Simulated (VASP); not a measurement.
# Sn32O64F (a cell with a defect) in VASP: a series of runs, part 2 of 2

VASP 6.6.1. The steps go on from the part before.

**3. Single point, PBE, collinear spin**

INCAR

```
SYSTEM = Sn32O64F
ALGO = Normal
EDIFF = 1E-6
ENCUT = 520
GGA = PE
ISIF = 2
ISMEAR = -1
ISPIN = 2
LASPH = .TRUE.
LCHARG = .FALSE.
LORBIT = 11
LREAL = Auto
LUSENCCL = .FALSE.
LWAVE = .FALSE.
MAGMOM = 0 0 0 0 0 0 0 0 0 0 0 0 0 0 0 0 0 0 0 0 0 0 0 0 0 0 0 0 0 0 0 0 0.02 0 0 0 0 0 0 0 0 0 0 0.38 0 0 0 0.07 0 0 0 0 0 0 0 0 0 0 0 0 0 0 0 0 0.01 0 0 0 0 0 0 0 0 0 0 0.03 0 0 0 0.3 0 0 0 0 0 0 0 0 0 0 0 0 0 0 0 0 0.25
NBANDS = 478
NELM = 150
NUPDOWN = 1.0
PREC = Accurate
SIGMA = 0.01
```

KPOINTS

```
k-points
0
G
  1 1 1
  0 0 0
```

POSCAR

```
Sn32O64F
1.0
    0.0000000000      9.6549200600      6.4759066800
    9.6549200600      0.0000000000      6.4759066800
    9.6549200600      9.6549200600      0.0000000000
Sn O F
32 64 1
Direct
    0.1255083149      0.1262734171      0.1240064387
    0.3745463837      0.3766199379      0.3738417909
    0.0001921109     -0.0011698890      0.0003241026
    0.2527182812      0.2498167553      0.2474673206
    0.1252740659      0.1252065355      0.6233027173
    0.3760096290      0.3773617893      0.8714048421
    0.0013843555      0.0008520881      0.4986765429
    0.2445665463      0.2508629215      0.7505041473
    0.1265229908      0.6250261343      0.1248195356
    0.3759845706      0.8754678361      0.3753349593
    0.0000324525      0.5007287783      0.0005462162
    0.2504452972      0.7508762660      0.2498817868
    0.1249778017      0.6261701441      0.6253413055
    0.3764103403      0.8750328012      0.8744895040
   -0.0001146000      0.5011059145      0.5001317902
    0.2514318411      0.7503307414      0.7497979919
    0.6263875751      0.1248357269      0.1248412238
    0.8782658932      0.3740002991      0.3748370766
    0.5006861736     -0.0002016608      0.0011332065
    0.7501371066      0.2508459711      0.2506524328
    0.6291272069      0.1237528516      0.6262762480
    0.8748486611      0.3756310632      0.8758201062
    0.5004574694      0.0017193162      0.5003116659
    0.7536975780      0.2488017353      0.7495498761
    0.6252613544      0.6261258877      0.1236488339
    0.8757790187      0.8762270804      0.3740857058
    0.5007981162      0.5002450304     -0.0010245324
    0.7509734952      0.7488472218      0.2503934700
    0.6251765019      0.6274999805      0.6241046858
    0.8760472961      0.8747050789      0.8749863629
    0.4985520372      0.5031685435      0.4984783826
    0.7510650069      0.7497893878      0.7495146883
    0.0329715408      0.2218185730      0.3691431299
    0.2796384320      0.4716869408      0.1238964472
    0.2231152364      0.0282245497      0.3743009995
    0.4733739365      0.2787638321      0.1239348930
    0.0008426919      0.0006207325      0.1526318051
    0.2510904684      0.2504402300      0.4016300058
    0.0016736568      0.0000561396      0.3454674877
    0.2515589421      0.2514706970      0.0935324703
    0.0262990305      0.2207222870      0.8767905804
    0.2783669689      0.4711217498      0.6273489713
    0.2222221428      0.0294484079      0.8738163469
    0.4645406383      0.2784110807      0.5900372284
    0.0007637509     -0.0002022851      0.6528868191
    0.2480932161      0.2519692709      0.9021296683
    0.0004826197      0.0003180404      0.8459358850
    0.2443644261      0.2537102311      0.5956267856
    0.0289067755      0.7224135014      0.3746699477
    0.2793465525      0.9727281609      0.1240428050
    0.2213904750      0.5297861926      0.3740676918
    0.4718571764      0.7793375057      0.1245860841
   -0.0008157635      0.5016688734      0.1539525052
    0.2511991627      0.7495197050      0.4038782445
    0.0017420718      0.5003175101      0.3461159093
    0.2506777154      0.7509838774      0.0960712975
    0.0294436662      0.7221349529      0.8742829256
    0.2789277654      0.9726500291      0.6252648064
    0.2207121795      0.5290694711      0.8772585892
    0.4724098630      0.7817320512      0.6259833846
    0.0004334819      0.5006617562      0.6537188011
    0.2502422604      0.7509284359      0.9035245166
    0.0007144611      0.4999792888      0.8469220754
    0.2510103631      0.7504836856      0.5965677576
    0.5282820468      0.2231290282      0.3751814667
    0.7784053769      0.4720641558      0.1255161415
    0.7221910851      0.0297284901      0.3750145814
    0.9714832442      0.2791941358      0.1256700138
    0.5012480791     -0.0012353149      0.1547076368
    0.7509088476      0.2504187379      0.4045521951
    0.5010521776      0.0006882212      0.3467508026
    0.7500024489      0.2504668784      0.0973571304
    0.5310054558      0.2221006714      0.8904818185
    0.7772826285      0.4707792104      0.6232478695
    0.7218667369      0.0277133976      0.8760493416
    0.9736744776      0.2799149272      0.6259162911
    0.5041587081     -0.0017414930      0.6538712839
    0.7532182018      0.2493689757      0.9033035406
    0.5032478297     -0.0041913795      0.8478409332
    0.7743667020      0.2347244297      0.5930129260
    0.5299345295      0.7230771955      0.3717957744
    0.7791725412      0.9706556388      0.1252867340
    0.7197987016      0.5253693341      0.3808578480
    0.9721553168      0.7777230493      0.1255883138
    0.5006496305      0.5003975310      0.1524158492
    0.7505579188      0.7514805572      0.4026401327
    0.4976127135      0.5060876672      0.3435743651
    0.7515984485      0.7487270627      0.0966831478
    0.5296111368      0.7211043846      0.8747623760
    0.7805752185      0.9697623882      0.6231975642
    0.7223119875      0.5286814873      0.8746431302
    0.9727179122      0.7788973535      0.6247121964
    0.4884908259      0.5193695901      0.6498442335
    0.7510826595      0.7503592977      0.9027748454
    0.5007618896      0.5013930704      0.8450752503
    0.7524456242      0.7493419216      0.5956400067
    0.5182287561      0.2718901034      0.7095510625
```

Potentials or basis: VASP PAW PBE potentials, release 64 (Sn_d, O, F).

The run is started by

```sh
> cat potpaw_PBE.64/Sn_d/POTCAR potpaw_PBE.64/O/POTCAR potpaw_PBE.64/F/POTCAR > POTCAR
> mpirun -np 1 vasp_gam > vasp.out
```

Run time: 6.9 min. Hardware: 1 × NVIDIA H100 80GB with 1 thread of AMD EPYC 7R13 (Zen 3), shared host; peak memory 2.5 GiB.

Results (log left out):

| Property | Result |
| --- | --- |
| Free energy | -596.3952 eV |
| Pressure | 0.9 GPa |
| Largest force | 0.140 eV/Å |
| Net moment | 1.00 μB per cell |
| Site moments | Sn -0.00, +0.00, -0.01 (each value once); O -0.00, +0.00, +0.43, +0.02, +0.01, +0.13 (each value once); F +0.30 μB |
| Valence electrons inside the program's atomic spheres | Sn 12.23, 12.22, 12.24, 12.25, 12.19, 12.17 (each value once); O 5.05, 5.04, 4.93, 5.01, 5.03 (each value once); F 6.04 |

Forces on the atoms (eV/Å):
```
Sn   0.008  0.003 -0.009
Sn   0.006 -0.004  0.006
Sn   0.006 -0.006  0.008
Sn  -0.004 -0.004  0.000
Sn   0.002  0.000 -0.005
Sn  -0.005 -0.002  0.005
Sn   0.004 -0.009 -0.002
Sn   0.001 -0.001  0.006
Sn  -0.001  0.002  0.000
Sn  -0.003  0.005  0.003
Sn  -0.002 -0.001  0.003
Sn  -0.003  0.004 -0.002
Sn   0.001 -0.005 -0.001
Sn  -0.013  0.004 -0.006
Sn  -0.006  0.003  0.002
Sn   0.000 -0.001 -0.002
Sn  -0.003  0.003 -0.003
Sn  -0.005 -0.014  0.008
Sn  -0.008  0.002  0.000
Sn  -0.001  0.004  0.000
Sn  -0.015  0.002 -0.006
Sn  -0.002 -0.003  0.006
Sn  -0.003  0.000  0.000
Sn   0.004  0.005  0.002
Sn   0.002 -0.003  0.004
Sn   0.002 -0.002  0.000
Sn  -0.002 -0.003  0.002
Sn   0.001 -0.004 -0.001
Sn   0.003 -0.001  0.006
Sn  -0.010  0.001  0.004
Sn   0.006 -0.007  0.000
Sn   0.005 -0.002  0.002
O    0.019 -0.014 -0.001
O    0.016 -0.014 -0.001
O   -0.012  0.012  0.000
O   -0.016  0.013  0.000
O   -0.014 -0.013  0.000
O   -0.016 -0.012  0.001
O    0.011  0.009 -0.001
O    0.014  0.013  0.001
O    0.014 -0.017  0.000
O    0.012 -0.014 -0.002
O   -0.017  0.019  0.011
O   -0.008  0.027  0.052
O   -0.009 -0.015  0.000
O   -0.006 -0.025 -0.003
O    0.011  0.012  0.004
O    0.011  0.017  0.012
O    0.012 -0.018  0.001
O    0.014 -0.019  0.001
O   -0.016  0.009  0.001
O   -0.014  0.019 -0.006
O   -0.012 -0.015 -0.002
O   -0.014 -0.015  0.002
O    0.014  0.009 -0.002
O    0.015  0.014  0.002
O    0.013 -0.017  0.003
O    0.012 -0.014  0.000
O   -0.015  0.010  0.002
O   -0.017  0.016 -0.003
O   -0.012 -0.014 -0.004
O   -0.011 -0.014  0.003
O    0.014  0.010  0.001
O    0.013  0.013  0.002
O    0.016 -0.014  0.001
O    0.012 -0.014  0.000
O   -0.018  0.012  0.001
O   -0.013  0.014 -0.002
O   -0.014 -0.014  0.001
O   -0.018 -0.014  0.002
O    0.017  0.014  0.000
O    0.014  0.016 -0.001
O    0.034  0.007  0.002
O    0.016 -0.019 -0.003
O   -0.018  0.007  0.001
O   -0.017  0.012  0.003
O    0.003 -0.023  0.008
O   -0.017 -0.015  0.000
O    0.002  0.032 -0.005
O    0.027  0.005 -0.006
O    0.015 -0.017  0.010
O    0.015 -0.013  0.002
O   -0.021  0.023 -0.006
O   -0.017  0.013  0.001
O   -0.019 -0.016  0.001
O   -0.014 -0.014  0.001
O    0.014  0.009 -0.006
O    0.010  0.013  0.000
O    0.007 -0.022 -0.001
O    0.013 -0.011 -0.001
O   -0.017  0.012  0.002
O   -0.014  0.010  0.001
O   -0.034 -0.015 -0.008
O   -0.014 -0.013  0.002
O    0.006  0.008 -0.003
O    0.011  0.013 -0.002
F    0.066  0.073 -0.099
```

Stress tensor (GPa, compression positive):
```
 0.92 -0.35  0.04
-0.35  1.06  0.10
 0.04  0.10  0.86
```

Caveat: the k points lie up to 0.67 Å⁻¹ apart; the total moment is fixed, so each spin has its own Fermi level and the state may be an excited one.
